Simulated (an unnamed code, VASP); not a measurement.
## One calculation of Fe, two programs

The input INCAR:

```
  ALGO = Normal
  EDIFF = 1E-7
  ENCUT = 520
  GGA = PE
  ISIF = 2
  ISMEAR = -1
  ISPIN = 2
  ISYM = 0
  LASPH = T
  LCHARG = F
  LMAXMIX = 4
  LORBIT = 11
  LREAL = F
  LWAVE = F
  MAGMOM = 4 4
  NBANDS = 19
  NELM = 150
  PREC = Accurate
  SIGMA = 0.05
```

Contents of KPOINTS:

```
k-points
0
Gamma
  12 12 6
```

Contents of POSCAR:

```
Fe
1.0
    0.0000000000      1.8195000000      1.8195000000
    1.8195000000      0.0000000000      1.8195000000
    3.6390000000      3.6390000000      0.0000000000
Fe
2
Direct
    0.0000000000      0.0000000000      0.0000000000
    0.0000000000      0.0000000000      0.5000000000
```

Input for the unnamed code:

```yaml
crystal:
  lattice:
    - [0.0, 1.8195, 1.8195]
    - [1.8195, 0.0, 1.8195]
    - [3.639, 3.639, 0.0]
  atoms:
    - { symbol: Fe, position: [0.0, 0.0, 0.0], spin: 4.0 }
    - { symbol: Fe, position: [0.0, 0.0, 0.5], spin: 4.0 }
  symmetry: { detect: false, time_reversal: true }
magnetization:
  spin_polarized: true
hamiltonian:
  xc: pbe
  pseudopotentials: { kind: paw }
basis:
  ecutwfc: 420
kpoints:
  mp_grid: { grid: [12, 12, 6] }
scf:
  occupations: { method: fermi_dirac, width: 0.05 }
  lower_state_search: "off"
output:
  forces: true
  stress: true
```

Alike in both runs: task single point; functional PBE; k mesh 12 × 12 × 6; occupations fermi-dirac, width 0.05 eV; collinear spin.

|  | VASP | unnamed code |
| --- | --- | --- |
| version | VASP 6.6.1 | unnamed code |
| potentials or method | VASP PAW PBE potentials, release 64 (Fe) | PAW, plane waves, scalar-relativistic |
| plane-wave cutoff (eV) | 520 | 420 |
| valence electrons in the cell | 16 | 32 |

|  | VASP | unnamed code | unnamed code less VASP |
| --- | --- | --- | --- |
| pressure (GPa) | -0.9 | -0.7 | +0.12 |
| net moment per atom (μB) | 2.57 | 2.56 | -0.005 |
| size of the moment on the site where the two differ most (μB) | 2.57 | 2.61 | +0.041 |

Site moments also hang on the region over which each program counts them. VASP's potentials hold 16 valence electrons a cell and the unnamed code's 32, so a difference there can come from the potentials and not from the codes.
